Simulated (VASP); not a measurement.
Here is a VASP 6.6.1 calculation.

The input INCAR:

```
PREC = Accurate
ENCUT = 690
EDIFF = 1E-6
ISMEAR = 0
SIGMA = 0.1
LREAL = F
LASPH = T
NELM = 300
ALGO = All
ISIF = 2
LWAVE = F
LCHARG = F
GGA = PE
NBANDS = 44
GGA_COMPAT = F
LMAXMIX = 6
ISEARCH = 1
KPAR = 4
```

Contents of KPOINTS:

```
Automatic mesh
0
Gamma
  4 4 4
```

File POSCAR:

```
Er3Se
1.0
    4.5816268200      0.0000000000      0.0000000000
    0.0000000000      4.5816268200      0.0000000000
    0.0000000000      0.0000000000      4.5816268200
Er Se
3 1
Direct
    0.0000000000      0.5000000000      0.5000000000
    0.5000000000      0.0000000000      0.5000000000
    0.5000000000      0.5000000000      0.0000000000
    0.0000000000      0.0000000000      0.0000000000
```

Potentials or basis: VASP PAW PBE potentials, release 64 (Er, Se).

Run with:

```sh
$ cat potpaw_PBE.64/Er/POTCAR potpaw_PBE.64/Se/POTCAR > POTCAR
$ mpirun -np 4 vasp_std > vasp.out
```

(1) Predict the pressure.

(2) Estimate the band gap on the k mesh.

Results:

(1) 1.6 GPa.

(2) zero (bands 36 and 37 overlap by 0.05 eV).

Caveat: spin-orbit coupling is left out, which moves the levels of the heavy elements; the run has no spin polarisation; semilocal functionals describe open f shells poorly, which spoils levels, moments and volumes.

The PBE single point behind this (4 atoms in its input) needed 6.3 min (wall time) on 4 MPI ranks of AMD EPYC 7R43 (Zen 3). The host was shared with other jobs, which can slow a run.
